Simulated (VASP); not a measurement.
# MgF2 (P4_2/mnm) in VASP: single point with PBE

Aim: the single point of MgF2 with PBE.

Everything below comes from runs of VASP 6.6.1. Logs are shortened: lines on timing, memory, paths and dates and some standing lists are left out, and cuts for length are marked.

### Step 1. The cell of the first run

The structure is tetragonal, space group P4_2/mnm (No. 136). The conventional cell has a = 4.698 Å, b = 4.698 Å, c = 3.093 Å, α = 90.00°, β = 90.00°, γ = 90.00°. Within 2.7 Å of Mg (site symmetry mmm) lie 6 F at 2.02 Å. F (site symmetry m2m) has 3 Mg at 2.02 Å and 1 F at 2.61 Å within 2.7 Å.

### Step 2. Single point, PBE

Input file INCAR:

```
PREC = Accurate ; ENCUT = 840
EDIFF = 1E-6 ; ISMEAR = -1
SIGMA = 0.02 ; LREAL = F
LASPH = T ; NELM = 120
ALGO = Normal ; ISIF = 2
LWAVE = F ; LCHARG = F
GGA = PE ; NBANDS = 33
GGA_COMPAT = F
```

Input file KPOINTS:

```
regular mesh
0
Gamma
  6 6 8
```

Input file POSCAR:

```
MgF2
1.0
    4.6975999621      0.0000000000      0.0000000000
    0.0000000000      4.6975999621      0.0000000000
    0.0000000000      0.0000000000      3.0930660725
Mg F
2 4
Direct
    0.0000000000      0.0000000000      0.0000000000
    0.5000000000      0.5000000000      0.5000000000
    0.3035644555      0.3035644555      0.0000000000
    0.1964355445      0.8035644555      0.5000000000
    0.6964355445      0.6964355445      0.0000000000
    0.8035644555      0.1964355445      0.5000000000
```

Potentials or basis: VASP PAW PBE potentials, release 64 (Mg_sv, F).

Run with:

```sh
cat potpaw_PBE.64/Mg_sv/POTCAR potpaw_PBE.64/F/POTCAR > POTCAR
mpirun -np 1 vasp_std > vasp.out
```

OUTCAR:

```text
PREC = Accurate
   ENCUT = 840
   EDIFF = 1E-6
   ISMEAR = -1
   LREAL = F
   LASPH = T
   NELM = 120
   ISIF = 2
   GGA = PE

 ion  position               nearest neighbor table
   1  0.000  0.000  0.000-   3 2.02   5 2.02   4 2.02   6 2.02   4 2.02   6 2.02
   2  0.500  0.500  0.500-   4 2.02   6 2.02   5 2.02   3 2.02   3 2.02   5 2.02
   3  0.304  0.304  0.000-   1 2.02   2 2.02   2 2.02
   4  0.196  0.804  0.500-   2 2.02   1 2.02   1 2.02
   5  0.696  0.696  0.000-   1 2.02   2 2.02   2 2.02
   6  0.804  0.196  0.500-   2 2.02   1 2.02   1 2.02

  LATTYP: Found a simple tetragonal cell.
 ALAT       =     4.6975999621
 C/A-ratio  =     0.6584353920

  Lattice vectors:

 A1 = (   4.6975999621,   0.0000000000,   0.0000000000)
 A2 = (   0.0000000000,   4.6975999621,   0.0000000000)
 A3 = (   0.0000000000,   0.0000000000,   3.0930660725)

Analysis of symmetry for initial positions (statically):
=====================================================================
 Subroutine PRICEL returns:
 Original cell was already a primitive cell.

 Routine SETGRP: Setting up the symmetry group for a
 simple tetragonal supercell.

 Subroutine GETGRP returns: Found 16 space group operations
 (whereof  8 operations were pure point group operations)
 out of a pool of 16 trial point group operations.

The static configuration has the point symmetry D_2h.
 The point group associated with its full space group is D_4h.

Analysis of symmetry for dynamics (positions and initial velocities):
=====================================================================
 Subroutine PRICEL returns:
 Original cell was already a primitive cell.

 Routine SETGRP: Setting up the symmetry group for a
 simple tetragonal supercell.

 Subroutine GETGRP returns: Found 16 space group operations
 (whereof  8 operations were pure point group operations)
 out of a pool of 16 trial point group operations.

The dynamic configuration has the point symmetry D_2h.
 The point group associated with its full space group is D_4h.

 Subroutine INISYM returns: Found 16 space group operations
 (whereof  8 operations are pure point group operations),
 and found     1 'primitive' translations

----------------------------------------------------------------------------------------

                                     Primitive cell

  volume of cell :      68.2561

  direct lattice vectors                    reciprocal lattice vectors
     4.697599962  0.000000000  0.000000000     0.212874661  0.000000000  0.000000000
     0.000000000  4.697599962  0.000000000     0.000000000  0.212874661  0.000000000
     0.000000000  0.000000000  3.093066073     0.000000000  0.000000000  0.323303795

  length of vectors
     4.697599962  4.697599962  3.093066073     0.212874661  0.212874661  0.323303795

  position of ions in fractional coordinates (direct lattice)
     0.000000000  0.000000000  0.000000000
     0.500000000  0.500000000  0.500000000
     0.303564456  0.303564456  0.000000000
     0.196435544  0.803564456  0.500000000
     0.696435544  0.696435544  0.000000000
     0.803564456  0.196435544  0.500000000

  ion indices of the primitive-cell ions
   primitive index   ion index
                 1           1
                 2           2
                 3           3
                 4           4
                 5           5
                 6           6

----------------------------------------------------------------------------------------

 KPOINTS: regular mesh

Automatic generation of k-mesh.
 Grid dimensions read from file:
 generate k-points for:    6    6    8

 Generating k-lattice:

  Cartesian coordinates                     Fractional coordinates (reciprocal lattice)
     0.035479110  0.000000000  0.000000000     0.166666667  0.000000000  0.000000000
     0.000000000  0.035479110  0.000000000     0.000000000  0.166666667  0.000000000
     0.000000000  0.000000000  0.040412974     0.000000000  0.000000000  0.125000000

  Length of vectors
     0.035479110  0.035479110  0.040412974

  Shift w.r.t. Gamma in fractional coordinates (k-lattice)
     0.000000000  0.000000000  0.000000000

 Subroutine IBZKPT returns following result:
 ===========================================

 Found     50 irreducible k-points:

 Following reciprocal coordinates:
            Coordinates               Weight
  0.000000  0.000000  0.000000      1.000000
  0.166667  0.000000  0.000000      4.000000
  0.333333  0.000000  0.000000      4.000000
  0.500000  0.000000  0.000000      2.000000
  0.166667  0.166667  0.000000      4.000000
  0.333333  0.166667  0.000000      8.000000
[... 16 lines left out ...]
  0.333333  0.000000  0.250000      8.000000
  0.500000  0.000000  0.250000      4.000000
 [... further k-points ...]
   k-points           NKPTS =     50   k-points in BZ     NKDIM =     50   number of bands    NBANDS=     33
   number of dos      NEDOS =    301   number of ions     NIONS =      6
   total plane-waves  NPLWV =  69120
   dimension x,y,z NGX =    48 NGY =   48 NGZ =   30
   dimension x,y,z NGXF=    96 NGYF=   96 NGZF=   60
   ions per type =               2   4
   NGX,Y,Z   is equivalent  to a cutoff of  16.99, 16.99, 16.12 a.u.
   NGXF,Y,Z  is equivalent  to a cutoff of  33.97, 33.97, 32.25 a.u.
 SYSTEM =  unknown system
   PREC   = accura    normal or accurate (medium, high low for compatibility)
   ISTART =      0    job   : 0-new  1-cont  2-samecut
   ICHARG =      2    charge: 1-file 2-atom 10-const
   ISPIN  =      1    spin polarized calculation?
   LNONCOLLINEAR =      F non collinear calculations
   LSORBIT =      F    spin-orbit coupling
   LASPH  =      T    aspherical Exc in radial PAW
   ENCUT  =  840.0 eV  61.74 Ry    7.86 a.u.  11.10 11.10  7.31*2*pi/ulx,y,z
   NELM   =    120;   NELMIN=  2; NELMDL= -5     # of ELM steps
   EDIFF  = 0.1E-05   stopping-criterion for ELM
   LREAL  =      F    real-space projection
   EDIFFG = 0.1E-04   stopping-criterion for IOM
   NSW    =      0    number of steps for IOM
   IBRION =     -1    ionic relax: 0-MD 1-quasi-New 2-CG
   NFREE  =      0    steps in history (QN), initial steepest desc. (CG)
   ISIF   =      2    stress and relaxation
   ISYM   =      2    0-nonsym 1-usesym 2-fastsym
   POTIM  = 0.5000    time-step for ionic-motion
   TEBEG  =    0.0;   TEEND  =   0.0 temperature during run
   PSTRESS=    0.0 pullay stress
   NELECT =      48.0000    total number of electrons
   NUPDOWN=      -1.0000    fix difference up-down
   EMIN   =  10.00;   EMAX   =-10.00  energy-range for DOS
   EFERMI =   0.00;   METHOD = LEGACY
   ISMEAR =    -1;   SIGMA  =   0.02  broadening in eV -4-tet -1-fermi 0-gaus
   EFERMI_NEDOS =   21; number of points for ismear=-14 and -15
   IALGO  =     38    algorithm
   IMIX   =      4    mixing-type and parameters
     AMIX     =   0.40;   BMIX     =  1.00
     AMIX_MAG =   1.60;   BMIX_MAG =  1.00
  volume/ion in A,a.u.               =      11.38        76.77
  Fermi-wavevector in a.u.,A,eV,Ry     =   1.455822  2.751104 28.836412  2.119417
  Thomas-Fermi vector in A             =   2.572812
   LORBIT       =      0    0 simple, 1 ext, 2 COOP (PROOUT), +10 PAW based schemes
   GGA     = PE    functional components
   LHFCALC =     F    Hartree Fock is set to
   AEXX    =    0.0000 exact exchange contribution
   IVDW    =     0    specifies the selected vdW correction
   LEPSILON=     F    determine dielectric tensor
   LRPA    =     F    only Hartree local field effects (RPA)
 non-spin polarized calculation
  energy-cutoff  :      840.00
  volume of cell :       68.26
 maximum number of plane-waves:      3807
 NGX is ok and might be reduce to    48

 number of electron      47.9999993 magnetization

 Free energy of the ion-electron system (eV)
  ---------------------------------------------------
  ext. energy  EPLUGINS =         0.00000000
  ---------------------------------------------------
  free energy    TOTEN  =       -31.49266731 eV

  energy without entropy =      -31.49266731  energy(sigma->0) =      -31.49266731

 E-fermi :  -1.2024     XC(G=0):  -9.6848

 val. band max:       -1.6278134688   @ k =   0.0000   0.0000   0.0000
 cond. band min:       5.1911615766   @ k =   0.0000   0.0000   0.0000
 fundamental gap:      6.8189750453
 Fermi energy:        -1.2024272585

 k-point     1 :       0.0000    0.0000    0.0000
  band No.  band energies     occupation
      1     -72.6153      2.00000
      2     -72.6144      2.00000
      3     -39.3934      2.00000
      4     -39.3934      2.00000
      5     -39.3696      2.00000
      6     -39.3696      2.00000
[... 25 lines left out ...]
     32      16.3367      0.00000
     33      16.3367      0.00000

 k-point     2 :       0.1667    0.0000    0.0000
  band No.  band energies     occupation
      1     -72.6152      2.00000
      2     -72.6144      2.00000
      3     -39.3929      2.00000
      4     -39.3929      2.00000
      5     -39.3701      2.00000
      6     -39.3701      2.00000
[... 25 lines left out ...]
     32      16.0950      0.00000
     33      16.4927      0.00000

 k-point     3 :       0.3333    0.0000    0.0000
  band No.  band energies     occupation
      1     -72.6150      2.00000
      2     -72.6145      2.00000
      3     -39.3919      2.00000
      4     -39.3918      2.00000
      5     -39.3712      2.00000
      6     -39.3712      2.00000
[... 25 lines left out ...]
     32      15.8466      0.00000
     33      16.3561      0.00000

 k-point     4 :       0.5000    0.0000    0.0000
  band No.  band energies     occupation
      1     -72.6148      2.00000
      2     -72.6148      2.00000
      3     -39.3913      2.00000
      4     -39.3913      2.00000
      5     -39.3718      2.00000
      6     -39.3718      2.00000
[... 25 lines left out ...]
     32      15.5488      0.00000
     33      16.4808      0.00000

 k-point     5 :       0.1667    0.1667    0.0000
  band No.  band energies     occupation
      1     -72.6151      2.00000
      2     -72.6145      2.00000
      3     -39.3936      2.00000
      4     -39.3918      2.00000
      5     -39.3713      2.00000
      6     -39.3695      2.00000
[... 604 lines left out ...]
 k-point    22 :       0.1667    0.0000    0.2500
  band No.  band energies     occupation
      1     -72.6140      2.00000
      2     -72.6136      2.00000
      3     -39.3884      2.00000
      4     -39.3881      2.00000
      5     -39.3836      2.00000
      6     -39.3824      2.00000
[... 25 lines left out ...]
     32      15.4725      0.00000
     33      15.8818      0.00000

 k-point    23 :       0.3333    0.0000    0.2500
  band No.  band energies     occupation
      1     -72.6140      2.00000
      2     -72.6137      2.00000
      3     -39.3881      2.00000
      4     -39.3875      2.00000
      5     -39.3836      2.00000
      6     -39.3834      2.00000
[... 25 lines left out ...]
     32      14.7287      0.00000
     33      15.1446      0.00000

 k-point    24 :       0.5000    0.0000    0.2500
  band No.  band energies     occupation
      1     -72.6138      2.00000
      2     -72.6138      2.00000
      3     -39.3876      2.00000
      4     -39.3876      2.00000
      5     -39.3837      2.00000
      6     -39.3837      2.00000
[... 25 lines left out ...]
     32      14.1277      0.00000
     33      15.7846      0.00000

 [... further k-points ...]

------------------------ aborting loop because EDIFF is reached ----------------------------------------

  FORCE on cell =-STRESS in cart. coord.  units (eV):
  Direction    XX          YY          ZZ          XY          YZ          ZX
  --------------------------------------------------------------------------------------
  -------------------------------------------------------------------------------------
  Total       -0.0177527     -0.0177527      0.0436378     -0.0000000      0.0000000      0.0000000
  in kB       -0.4167099     -0.4167099      1.0243109     -0.0000000      0.0000000      0.0000000
  external PRESSURE =       0.0636304 kB  Pullay stress =       0.0000000 kB

 VOLUME and BASIS-vectors are now :
 -----------------------------------------------------------------------------
  energy-cutoff  :      840.00
  volume of cell :       68.26
      direct lattice vectors                 reciprocal lattice vectors
     4.697599962  0.000000000  0.000000000     0.212874661  0.000000000  0.000000000
     0.000000000  4.697599962  0.000000000     0.000000000  0.212874661  0.000000000
     0.000000000  0.000000000  3.093066073     0.000000000  0.000000000  0.323303795

 POSITION                                       TOTAL-FORCE (eV/Angst)
 -----------------------------------------------------------------------------------
      0.00000      0.00000      0.00000         0.000000      0.000000      0.000000
      2.34880      2.34880      1.54653         0.000000      0.000000      0.000000
      1.42602      1.42602      0.00000        -0.005980     -0.005980     -0.000000
      0.92278      3.77482      1.54653         0.005980     -0.005980      0.000000
      3.27158      3.27158      0.00000         0.005980      0.005980      0.000000
      3.77482      0.92278      1.54653        -0.005980      0.005980      0.000000
 -----------------------------------------------------------------------------------
    total drift:                               -0.000000     -0.000000     -0.000000

  FREE ENERGIE OF THE ION-ELECTRON SYSTEM (eV)
  ---------------------------------------------------
  free  energy   TOTEN  =       -31.4926673134 eV

  energy  without entropy=      -31.4926673134  energy(sigma->0) =      -31.49266731
```

Wall time 2.3 min (1 thread of Intel Xeon Platinum 8375C at 2.90GHz (Ice Lake), shared host); peak memory 0.36 GiB.

Results:

| Quantity | Value |
| --- | --- |
| Free energy | -31.4927 eV |
| Pressure | 0.0 GPa |
| Largest force | 0.008 eV/Å |
| Band gap on the k mesh | 6.82 eV |

Forces on the atoms (eV/Å):
```
Mg   0.000  0.000  0.000
Mg   0.000  0.000  0.000
F   -0.006 -0.006  0.000
F    0.006 -0.006  0.000
F    0.006  0.006  0.000
F   -0.006  0.006  0.000
```

A k mesh can miss the band edges. PBE gaps usually lie below the measured ones, often by a third to a half.
